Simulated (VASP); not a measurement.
Wanted: the native input for a VASP 6.6.1 run.

```
Task                   : single point
Functional             : PBE
Potentials or basis    : VASP PAW PBE potentials, release 64 (Be, La)
Cutoff                 : 600 eV
k mesh                 : 9 × 9 × 9
Occupations            : gaussian, width 0.243 eV
Spin                   : no spin polarisation
Dipole correction      : no
Further INCAR settings : ALGO = Normal; EDIFF = 1e-06; NBANDS = 14
```

The structure of LaBe lies in POSCAR:

```
LaBe
1.0
    3.5803480000      0.0000000000      0.0000000000
    0.0000000000      3.5803480000      0.0000000000
    0.0000000000      0.0000000000      3.5803480000
Be La
1 1
Direct
    0.0000000000      0.0000000000      0.0000000000
    0.5000000000      0.5000000000      0.5000000000
```

The input as run:

INCAR

```
SYSTEM = LaBe
ALGO     = Normal         ! electronic algorithm
EDIFF    = 1E-6           ! SCF threshold, eV
ENCUT    = 600            ! plane-wave cutoff, eV
GGA      = PE             ! functional
GGA_COMPAT= .False.      
ISIF     = 2              ! what is computed and relaxed
ISMEAR   = 0              ! smearing method
LASPH    = .True.         ! aspherical terms in the spheres
LCHARG   = .False.        ! write CHGCAR
LMAXMIX  = 6              ! l up to which the mixer works
LREAL    = .False.        ! projectors in reciprocal space
LWAVE    = .False.        ! write WAVECAR
NBANDS   = 14             ! bands
NELM     = 200            ! most SCF steps
PREC     = Accurate       ! precision mode
SIGMA    = 0.243          ! smearing width, eV
```

KPOINTS

```
k-points
0
Gamma
  9 9 9
  0 0 0
```

Potentials or basis: VASP PAW PBE potentials, release 64 (Be, La).

Launch:

```bash
$ cat potpaw_PBE.64/Be/POTCAR potpaw_PBE.64/La/POTCAR > POTCAR
$ mpirun -np 1 vasp_std > vasp.out
```

It gave:

```
Pressure               : 0.9 GPa
Band gap on the k mesh : zero (an odd number of electrons rules out a gap without spin polarisation)
```

Caveat: spin-orbit coupling is left out, which moves the levels of the heavy elements.

Wall time 25 s on 1 thread of Intel Xeon 8481C (shared host), peak memory 0.2 GiB.
